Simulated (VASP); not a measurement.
CaF2, 3 atoms in the cell. Symmetry: P4/mmm, No. 123, tetragonal system. Conventional cell: a = 3.750 Å, b = 3.750 Å, c = 3.023 Å, α = 90.00°, β = 90.00°, γ = 90.00°. Within 3.2 Å of Ca (site symmetry 4/mmm) lie 8 F at 2.41 Å and 2 Ca at 3.02 Å. F (site symmetry mmm) has 4 Ca at 2.41 Å and 6 F at 2.65 to 3.02 Å within 3.2 Å. 

- Program: VASP 6.6.1
- Task: single point
- Functional: PBE
- Potentials or basis: VASP PAW PBE potentials, release 64 (Ca_sv, F)
- Cutoff: 600 eV
- k mesh: 4 × 4 × 6
- Occupations: fermi-dirac, width 0.00861733 eV
- Spin: no spin polarisation
- Dipole correction: no
- Further INCAR settings: ALGO = Normal; EDIFF = 1e-06; NBANDS = 19

Potentials or basis: VASP PAW PBE potentials, release 64 (Ca_sv, F).

Launch:

```console
$ cat potpaw_PBE.64/Ca_sv/POTCAR potpaw_PBE.64/F/POTCAR > POTCAR
$ mpirun -np 1 vasp_std > vasp.out
```

Hardware: 1 thread of Intel Xeon 6975P-C, on a shared host.

How long does it take, and how much memory?

Wall time 16 s on 1 thread of Intel Xeon 6975P-C (shared host), peak memory 0.17 GiB. Counts: scf iterations 13, k points 24.
